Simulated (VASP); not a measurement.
# WSe2 (R3m) in VASP: G0W0 quasiparticle levels with PBE

Aim: the G0W0 quasiparticle levels of WSe2 with PBE.

All numbers are computed with VASP 6.6.1; they aren't measurements. Logs are shortened: lines on timing, memory, paths and dates and some standing lists are left out, and cuts for length are marked.

### 1 The cell of the first run

Symmetry: R3m, No. 160, trigonal system. The conventional cell has a = 3.302 Å, b = 3.302 Å, c = 19.739 Å, α = 90.00°, β = 90.00°, γ = 120.00°. W (site symmetry 3m) has 6 Se at 2.53 Å and 6 W at 3.30 Å within 3.4 Å. Within 3.4 Å of Se (site symmetry 3m) lie 3 W at 2.53 Å and 7 Se at 3.30 to 3.33 Å. Within 3.4 Å of Se (site symmetry 3m) lie 3 W at 2.53 Å and 7 Se at 3.30 to 3.33 Å.

### 2 G0W0 quasiparticle levels, PBE

Contents of POSCAR:

```
WSe2
1.0
    1.6510739550      0.9532479924      6.5796479589
   -1.6510739550      0.9532479924      6.5796479589
    0.0000000000     -1.9064959847      6.5796479589
W Se
1 2
Direct
   -0.0000183143     -0.0000183143     -0.0000183143
    0.4176504314      0.4176504314      0.4176504314
    0.2490345495      0.2490345495      0.2490345495
```

Contents of INCAR.step1:

```
PREC     = Accurate       # precision mode
ENCUT    = 500            # plane-wave cutoff, eV
EDIFF    = 1E-8           # SCF threshold, eV
ISMEAR   = 0              # smearing method
SIGMA    = 0.01           # smearing width, eV
LREAL    = F              # projectors in reciprocal space
LASPH    = T              # aspherical terms in the spheres
NELM     = 80             # most SCF steps
ALGO     = Normal         # electronic algorithm
LWAVE    = T              # write WAVECAR
LCHARG   = F              # write CHGCAR
GGA      = PE             # functional
```

Contents of INCAR.step2:

```
PREC     = Accurate       # precision mode
ENCUT    = 500            # plane-wave cutoff, eV
EDIFF    = 1E-8           # SCF threshold, eV
ISMEAR   = 0              # smearing method
SIGMA    = 0.01           # smearing width, eV
LREAL    = F              # projectors in reciprocal space
LASPH    = T              # aspherical terms in the spheres
NELM     = 1              # most SCF steps
ALGO     = Exact          # electronic algorithm
LWAVE    = T              # write WAVECAR
LCHARG   = F              # write CHGCAR
GGA      = PE             # functional
NBANDS   = 246            # bands
LOPTICS  = T              # frequency-dependent dielectric function
ISTART   = 1
```

Contents of INCAR.step3:

```
PREC     = Accurate       # precision mode
ENCUT    = 500            # plane-wave cutoff, eV
EDIFF    = 1E-8           # SCF threshold, eV
ISMEAR   = 0              # smearing method
SIGMA    = 0.01           # smearing width, eV
LREAL    = F              # projectors in reciprocal space
LASPH    = T              # aspherical terms in the spheres
ALGO     = EVGW0          # electronic algorithm
LWAVE    = F              # write WAVECAR
LCHARG   = F              # write CHGCAR
GGA      = PE             # functional
NELMGW   = 1            
NBANDS   = 246            # bands
ENCUTGW  = 140.0          # cutoff of the response function
NOMEGA   = 96             # frequency points
PRECFOCK = Fast         
ISTART   = 1            
NBANDSGW = 21           
OMEGAMAX = 20
```

Contents of KPOINTS:

```
Automatic mesh
0
Gamma
  4 4 4
```

Potentials or basis: VASP PAW PBE potentials, release 64 (W_sv_GW, Se_GW).

Run with:

```
$ cat potpaw_PBE.64/W_sv_GW/POTCAR potpaw_PBE.64/Se_GW/POTCAR > POTCAR
$ cp INCAR.step1 INCAR
$ mpirun -np 1 vasp_std > vasp.out
$ cp INCAR.step2 INCAR
$ mpirun -np 1 vasp_std > vasp.out
$ cp INCAR.step3 INCAR
$ mpirun -np 1 vasp_std > vasp.out
```

OUTCAR:

```text
PREC = Accurate
   ENCUT = 500
   EDIFF = 1E-8
   ISMEAR = 0
   LREAL = F
   LASPH = T
   GGA = PE
   NELMGW = 1
   ENCUTGW = 140.0
   PRECFOCK = Fast
   ISTART = 1

 ion  position               nearest neighbor table
   1  1.000  1.000  1.000-   3 2.53   3 2.53   3 2.53   2 2.53   2 2.53   2 2.53
   2  0.418  0.418  0.418-   1 2.53   1 2.53   1 2.53
   3  0.249  0.249  0.249-   1 2.53   1 2.53   1 2.53

  LATTYP: Found a trigonal (rhomboedric) cell.
 ALAT       =     6.8502915415
 COS(alpha) =     0.8838163706

  Lattice vectors:

 A1 = (   1.6510739550,   0.9532479924,   6.5796479589)
 A2 = (  -1.6510739550,   0.9532479924,   6.5796479589)
 A3 = (   0.0000000000,  -1.9064959847,   6.5796479589)

Analysis of symmetry for initial positions (statically):
=====================================================================
 Subroutine PRICEL returns:
 Original cell was already a primitive cell.

 Routine SETGRP: Setting up the symmetry group for a
 trigonal (rhombohedral) supercell.

 Subroutine GETGRP returns: Found  6 space group operations
 (whereof  6 operations were pure point group operations)
 out of a pool of 12 trial point group operations.

The static configuration has the point symmetry C_3v.

Analysis of symmetry for dynamics (positions and initial velocities):
=====================================================================
 Subroutine PRICEL returns:
 Original cell was already a primitive cell.

 Routine SETGRP: Setting up the symmetry group for a
 trigonal (rhombohedral) supercell.

 Subroutine GETGRP returns: Found  6 space group operations
 (whereof  6 operations were pure point group operations)
 out of a pool of 12 trial point group operations.

The dynamic configuration has the point symmetry C_3v.

 Subroutine INISYM returns: Found  6 space group operations
 (whereof  6 operations are pure point group operations),
 and found     1 'primitive' translations

----------------------------------------------------------------------------------------

                                     Primitive cell

  volume of cell :      62.1336

  direct lattice vectors                    reciprocal lattice vectors
     1.651073955  0.953247992  6.579647959     0.302833194  0.174840826  0.050661272
    -1.651073955  0.953247992  6.579647959    -0.302833194  0.174840826  0.050661272
     0.000000000 -1.906495985  6.579647959     0.000000000 -0.349681653  0.050661272

  length of vectors
     6.850291541  6.850291541  6.850291541     0.353332453  0.353332453  0.353332453

  position of ions in fractional coordinates (direct lattice)
     0.999981686  0.999981686  0.999981686
     0.417650431  0.417650431  0.417650431
     0.249034550  0.249034550  0.249034550

  ion indices of the primitive-cell ions
   primitive index   ion index
                 1           1
                 2           2
                 3           3

----------------------------------------------------------------------------------------

 KPOINTS: Automatic mesh

Automatic generation of k-mesh.
 Grid dimensions read from file:
 generate k-points for:    4    4    4

 Generating k-lattice:

  Cartesian coordinates                     Fractional coordinates (reciprocal lattice)
     0.075708299  0.043710207  0.012665318     0.250000000  0.000000000  0.000000000
    -0.075708299  0.043710207  0.012665318     0.000000000  0.250000000  0.000000000
     0.000000000 -0.087420413  0.012665318     0.000000000  0.000000000  0.250000000

  Length of vectors
     0.088333113  0.088333113  0.088333113

  Shift w.r.t. Gamma in fractional coordinates (k-lattice)
     0.000000000  0.000000000  0.000000000

 Subroutine IBZKPT returns following result:
 ===========================================

 Found     13 irreducible k-points:

 Following reciprocal coordinates:
            Coordinates               Weight
  0.000000  0.000000  0.000000      1.000000
  0.250000  0.000000  0.000000      6.000000
  0.500000  0.000000  0.000000      3.000000
  0.250000  0.250000  0.000000      6.000000
  0.500000  0.250000  0.000000     12.000000
 -0.250000  0.250000  0.000000      6.000000
  0.500000  0.500000  0.000000      3.000000
  0.250000  0.250000  0.250000      2.000000
  0.500000  0.250000  0.250000      6.000000
 -0.250000  0.250000  0.250000      6.000000
  0.500000  0.500000  0.250000      6.000000
 -0.250000  0.500000  0.250000      6.000000
  0.500000  0.500000  0.500000      1.000000
   k-points           NKPTS =     13   k-points in BZ     NKDIM =     64   number of bands    NBANDS=    246
   number of dos      NEDOS =    301   number of ions     NIONS =      3
   total plane-waves  NPLWV = 125000
   dimension x,y,z NGX =    50 NGY =   50 NGZ =   50
   dimension x,y,z NGXF=   100 NGYF=  100 NGZF=  100
   ions per type =               1   2
   NGX,Y,Z   is equivalent  to a cutoff of  12.13, 12.13, 12.13 a.u.
   NGXF,Y,Z  is equivalent  to a cutoff of  24.27, 24.27, 24.27 a.u.
 SYSTEM =  unknown system
   PREC   = accura    normal or accurate (medium, high low for compatibility)
   ISTART =      1    job   : 0-new  1-cont  2-samecut
   ICHARG =      0    charge: 1-file 2-atom 10-const
   ISPIN  =      1    spin polarized calculation?
   LNONCOLLINEAR =      F non collinear calculations
   LSORBIT =      F    spin-orbit coupling
   LASPH  =      T    aspherical Exc in radial PAW
   ENCUT  =  500.0 eV  36.75 Ry    6.06 a.u.  12.49 12.49 12.49*2*pi/ulx,y,z
   NELM   =     60;   NELMIN=  2; NELMDL=  0     # of ELM steps
   EDIFF  = 0.1E-07   stopping-criterion for ELM
   LREAL  =      F    real-space projection
   EDIFFG = 0.1E-06   stopping-criterion for IOM
   NSW    =      0    number of steps for IOM
   IBRION =     -1    ionic relax: 0-MD 1-quasi-New 2-CG
   NFREE  =      0    steps in history (QN), initial steepest desc. (CG)
   ISIF   =      0    stress and relaxation
   ISYM   =      3    0-nonsym 1-usesym 2-fastsym
   POTIM  = 0.5000    time-step for ionic-motion
   TEBEG  =    0.0;   TEEND  =   0.0 temperature during run
   PSTRESS=    0.0 pullay stress
   NELECT =      26.0000    total number of electrons
   NUPDOWN=      -1.0000    fix difference up-down
   EMIN   =  10.00;   EMAX   =-10.00  energy-range for DOS
   EFERMI =   0.00;   METHOD = LEGACY
   ISMEAR =     0;   SIGMA  =   0.01  broadening in eV -4-tet -1-fermi 0-gaus
   EFERMI_NEDOS =   21; number of points for ismear=-14 and -15
   IALGO  =     38    algorithm
   IMIX   =      4    mixing-type and parameters
     AMIX     =   0.40;   BMIX     =  1.00
     AMIX_MAG =   1.60;   BMIX_MAG =  1.00
  volume/ion in A,a.u.               =      20.71       139.77
  Fermi-wavevector in a.u.,A,eV,Ry     =   1.224495  2.313961 20.400427  1.499389
  Thomas-Fermi vector in A             =   2.359568
   LORBIT       =      0    0 simple, 1 ext, 2 COOP (PROOUT), +10 PAW based schemes
   GGA     = PE    functional components
   LHFCALC =     T    Hartree Fock is set to
   PRECFOCK=fast      Normal, Fast or Accurate (Low or Medium for compatibility)
   ENCUT4O =  -1.0   cutoff for four orbital integrals eV
   NKREDX  =     1    reduce k-point grid by
   NKREDY  =     1    reduce k-point grid by
   NKREDZ  =     1    reduce k-point grid by
   AEXX    =    1.0000 exact exchange contribution
   HFSCREEN=    0.0000 screening length (either q_TF or 0.3 A-1)
   HFSCREENC=   0.0000 screening length for correlation (either q_TF or 0.3 A-1)
   ENCUTFOCK=  -1.0 apply spherical cutoff to Coloumb kernel
   IVDW    =     0    specifies the selected vdW correction
   LEPSILON=     F    determine dielectric tensor
   LRPA    =     F    only Hartree local field effects (RPA)
   LRPAFORCE           =     F    calculate RPA forces
   ENCUTGW             = 140.0    cutoff for response function in eV
   ENCUTGWSOFT         = 112.0    soft cutoff for Coulomb kernel in GW response function in eV
   ENCUTLF             =  -1.0    cutoff for local field effects
   NELMGW              =     1    number of iterations in solving QP/BSE equation
   NELMHF              =     1    number of iterations in the inner HF iteration
   NKREDLFX            =     1    NKREDLFY  =   1   NKREDLFZ  =   1
 non-spin polarized calculation
 Gauss-broadening in eV      SIGMA  =   0.01
  energy-cutoff  :      500.00
  volume of cell :       62.13
 maximum number of plane-waves:      1589
 NGX is ok and might be reduce to    50
   NGX = 25   NGY = 25   NGZ = 25
 maximum number of plane-waves:       241

 QP shifts <psi_nk| G(iteration)W_0 |psi_nk>: iteration 1
 for sc-GW calculations column KS-energies equals QP-energies in previous step
 and V_xc(KS)=  KS-energies - (<T + V_ion + V_H > + <T+V_H+V_ion>^1  + <V_x>^1)

 k-point   1 :       0.0000    0.0000    0.0000
  band No.  KS-energies  QP-energies   sigma(KS)   V_xc(KS)     V^pw_x(r,r')   Z            occupation Imag(sigma)

      1     -67.9859     -68.2953     -23.2457     -22.6539     -38.6784       0.5226       2.0000       1.2862
      2     -32.2297     -32.9549     -22.5691     -21.4049     -31.8857       0.6229       2.0000       0.8347
      3     -32.1125     -32.7704     -22.5892     -21.5184     -31.7684       0.6144       2.0000       0.5421
      4     -32.1125     -32.7704     -22.5892     -21.5184     -31.7684       0.6144       2.0000       0.5421
      5      -8.8983      -9.2720     -13.2303     -12.6395     -20.4436       0.6325       2.0000       1.1455
      6      -7.3456      -7.7997     -13.7401     -13.0683     -20.2010       0.6759       2.0000       0.9097
[... 13 lines left out ...]
     20      14.3953      14.4017     -10.2625     -10.2707      -5.2704       0.7894       0.0000      -0.1718
     21      16.6853      16.7896     -10.9873     -11.1200      -5.3688       0.7860       0.0000      -0.3085

 k-point   2 :       0.2500    0.0000    0.0000
  band No.  KS-energies  QP-energies   sigma(KS)   V_xc(KS)     V^pw_x(r,r')   Z            occupation Imag(sigma)

      1     -67.9812     -68.2858     -23.2422     -22.6592     -38.6745       0.5224       2.0000       1.2810
      2     -32.2262     -32.8947     -22.5186     -21.4186     -31.8119       0.6077       2.0000       0.6911
      3     -32.2081     -32.9395     -22.6108     -21.4275     -31.8879       0.6181       2.0000       0.7776
      4     -32.1395     -32.8017     -22.5790     -21.4966     -31.7827       0.6118       2.0000       0.5684
      5      -8.0358      -8.4800     -13.5342     -12.8804     -20.3083       0.6795       2.0000       1.0345
      6      -6.9812      -7.4356     -13.8549     -13.1973     -20.1918       0.6911       2.0000       0.9015
[... 13 lines left out ...]
     20      14.7933      14.9124     -11.4889     -11.6428      -5.9795       0.7743       0.0000      -0.2903
     21      16.0316      16.1190     -11.3119     -11.4252      -5.6277       0.7706       0.0000      -0.3369
[... 233 lines left out ...]
      5      -6.8092      -7.2609     -14.0506     -13.4069     -20.2599       0.7016       2.0000       0.8556
      6      -6.6280      -7.0702     -13.9381     -13.3042     -20.1812       0.6976       2.0000       0.9000
[... 13 lines left out ...]
     20      15.0799      15.0880     -10.4981     -10.5085      -5.1540       0.7783       0.0000      -0.2418
     21      16.3953      16.4660     -10.8901     -10.9810      -5.1989       0.7774       0.0000      -0.3408

 k-point  13 :       0.5000    0.5000    0.5000
  band No.  KS-energies  QP-energies   sigma(KS)   V_xc(KS)     V^pw_x(r,r')   Z            occupation Imag(sigma)

      1     -67.9860     -68.2940     -23.2456     -22.6545     -38.6785       0.5210       2.0000       1.2862
      2     -32.2296     -32.9560     -22.5701     -21.4049     -31.8851       0.6234       2.0000       0.8355
      3     -32.1128     -32.7682     -22.5890     -21.5183     -31.7685       0.6121       2.0000       0.5424
      4     -32.1128     -32.7682     -22.5890     -21.5183     -31.7685       0.6121       2.0000       0.5424
      5      -8.7005      -9.0910     -13.3946     -12.7927     -20.4811       0.6487       2.0000       1.0849
      6      -7.6833      -8.1380     -13.4614     -12.7722     -20.1055       0.6597       2.0000       0.9967
[... 13 lines left out ...]
     20      15.8229      15.7445      -9.4579      -9.3574      -4.3236       0.7803       0.0000      -0.1942
     21      16.4671      16.4926     -10.8589     -10.8915      -5.2395       0.7830       0.0000      -0.3262
```

Wall time 30 min (1 thread of AMD EPYC 9R45 (Zen 5), shared host); peak memory 0.91 GiB.

Results:

* Quasiparticle gap: 1.76 eV
* Least direct quasiparticle gap: 2.70 eV
* Band gap of the starting levels on the mesh: 1.38 eV
* Least direct gap of the starting levels on the mesh: 2.23 eV

Caveat: the k points lie up to 0.56 Å⁻¹ apart; bands, screening cutoff and mesh are small and nothing is extrapolated, so the quasiparticle values aren't converged; spin-orbit coupling is left out, which moves the levels of the heavy elements.
